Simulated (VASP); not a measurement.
RuW9 (vh.u): single point with PBE

RuW9 (vh.u), a slab with vacuum:

```xyz
10
Lattice="1.8381 2.5994 0.0000 -3.6761 2.5994 0.0000 0.0000 0.0000 21.0046" Properties=species:S:1:pos:R:3 pbc="T T T"
W     0.0000    0.0000    6.1078
W    -0.9190    2.5994    6.1046
W    -2.7571    3.8991    8.2669
W     0.0000    3.8991    8.2708
W    -3.6761    2.5994   10.4913
W    -0.9190    2.5994   10.5444
W    -1.8381    1.2997   12.8006
W    -3.6761    2.5994   14.8656
W    -0.9190    2.5994   14.8698
Ru   -2.7571    3.8991   12.7014
```

* Program: VASP 6.6.1
* Task: single point
* Functional: PBE
* Potentials or basis: VASP PAW PBE potentials, release 64 (W_sv, Ru_pv)
* Cutoff: 520 eV
* k mesh: 12 × 8 × 1
* Occupations: methfessel-paxton, width 0.1 eV
* Spin: no spin polarisation
* Dipole correction: yes
* Further INCAR settings: ALGO = Normal; EDIFF = 1e-07; NBANDS = 81

| Quantity | Value |
| --- | --- |
| Largest force | 0.049 eV/Å |
| Band gap on the k mesh | zero (band 70 reaches 4.88 eV, above the bottom of band 71 at 3.03 eV) |

Forces in eV/Å, atoms in the order of the input:
```
W    0.000  0.000 -0.033
W    0.000  0.000 -0.034
W    0.000  0.000  0.006
W    0.000  0.000  0.004
W    0.000  0.000  0.010
W    0.000  0.000 -0.003
W    0.000  0.000 -0.014
W    0.000  0.000  0.022
W    0.000  0.000  0.049
Ru   0.000  0.000 -0.006
```

Levels at points of the mesh, in eV from the Fermi level:
| k point | band 68 | band 69 | band 70 | band 71 | band 72 | band 73 |
| --- | --- | --- | --- | --- | --- | --- |
| (0.00, 0.00, 0.00) | -0.19 | 0.20 | 0.25 | 0.40 | 0.56 | 0.97 |
| (0.50, 0.00, 0.00) | -1.12 | -0.98 | -0.81 | -0.77 | -0.10 | 0.12 |
| (0.00, 0.50, 0.00) | -0.68 | -0.62 | -0.60 | -0.33 | -0.28 | -0.05 |
| (0.50, 0.50, 0.00) | 0.48 | 0.60 | 1.09 | 1.11 | 1.15 | 1.55 |

Wall time 43 min on 1 thread of Intel(R) Xeon(R) Platinum 8488C (Sapphire Rapids), on a shared host, peak memory 0.75 GiB.

Caveat: spin-orbit coupling is left out, which moves the levels of the heavy elements.
